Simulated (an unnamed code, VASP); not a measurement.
## One calculation of P, two programs

INCAR

```
ALGO = Normal
EDIFF = 1E-6
EDIFFG = -0.04
ENCUT = 600
GGA = PE
IBRION = 2
ISIF = 3
ISMEAR = 0
LASPH = True
LCHARG = False
LREAL = False
LWAVE = False
NELM = 80
NSW = 90
PREC = Accurate
SIGMA = 0.1
```

File KPOINTS:

```
k-points
0
Gamma
  6 6 4
```

File POSCAR:

```
P
1.0
    4.4088059807      0.0000000000      0.0000000000
   -2.2044029904      3.8181379797      0.0000000000
    0.0000000000      0.0000000000      5.0019379694
P
3
Direct
    0.2254000000      0.0000000000      0.3333333333
    0.0000000000      0.2254000000      0.6666666667
    0.7746000000      0.7746000000      0.0000000000
```

Input for the unnamed code:

```yaml
crystal:
  lattice:
    - [4.4088059807, 0.0, 0.0]
    - [-2.2044029904, 3.8181379797, 0.0]
    - [0.0, 0.0, 5.0019379694]
  atoms:
    - { symbol: P, position: [0.2254, 0.0, 0.3333333333] }
    - { symbol: P, position: [0.0, 0.2254, 0.6666666667] }
    - { symbol: P, position: [0.7746, 0.7746, 0.0] }
basis:
  ecutwfc: 420
kpoints:
  mp_grid: { grid: [6, 6, 4] }
hamiltonian:
  xc: pbe
scf:
  occupations: { method: gaussian, width: 0.1 }
  lower_state_search: "off"
output:
  forces: true
  stress: true
  eigenvalues: true
relax:
  adjacent_minimum: "off"
  f_tol: 0.04
  max_steps: 70
  cell: { stress_tol: 0.4 }
```

Alike in both runs: task relaxation of cell and atoms; functional PBE; k mesh 6 × 6 × 4; occupations gaussian, width 0.1 eV; no spin polarisation.

|  | VASP | unnamed code |
| --- | --- | --- |
| version | VASP 6.6.1 | unnamed code |
| potentials or method | VASP PAW PBE potentials, release 64 (P) | scalar-relativistic, plane waves, PAW |
| plane-wave cutoff (eV) | 600 | 420 |
| valence electrons in the cell | 15 | 15 |

|  | VASP | unnamed code | unnamed code less VASP |
| --- | --- | --- | --- |
| gap on the k mesh at the Fermi level, each at its own relaxed structure (eV) | none | none | - |
| relaxed volume (Å³/atom) | 14.56 | 14.59 | +0.039 |
| relaxed length of the cell vector where the two differ most in proportion (Å) | 3.430 | 3.437 | +0.0061 |

A gap of «none» marks a metal or a gap that the smearing closes.

Noted on VASP's run: the volume moved by over 15 %.
